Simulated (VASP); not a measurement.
The system is BiTe.

```xyz
2
Lattice="0.0000 3.2350 3.2350 3.2350 0.0000 3.2350 3.2350 3.2350 0.0000" Properties=species:S:1:pos:R:3 pbc="T T T"
Bi    0.0000    0.0000    0.0000
Te    3.2350    3.2350    3.2350
```

Base run:

| Item | Value |
| --- | --- |
| Program | VASP 6.6.1 |
| Functional | PBEsol |
| Potentials or basis | VASP PAW PBE potentials, release 64 (Bi_d, Te) |
| Cutoff | 500 eV |
| k mesh | 8 × 8 × 8 |
| Occupations | gaussian, width 0.05 eV |
| Spin | no spin polarisation |

Its results: band gap on the k mesh zero (an odd number of electrons rules out a gap without spin polarisation); pressure -1.9 GPa.

The run is repeated on the same cell with these changes: functional from PBEsol to r2SCAN; cutoff from 500 eV to 550 eV. What comes out?

Band gap on the k mesh zero (an odd number of electrons rules out a gap without spin polarisation); pressure -0.2 GPa.

Caveats: the PAW data sets were made with another functional, which shifts forces and pressure a little; spin-orbit coupling is left out, which moves the levels of the heavy elements; an odd number of electrons without spin polarisation forces a metal; a magnetic or distorted state may lie lower.

Wall-clock times with 2 atoms in the input: PBEsol single point, 21 s; r2SCAN single point, 2.5 min. They ran on one MPI rank of Intel Xeon 8481C. Launch command: `mpirun -np 1 vasp_std > vasp.out`. This isn't a like-for-like benchmark. The hosts were shared, so the times are rough.
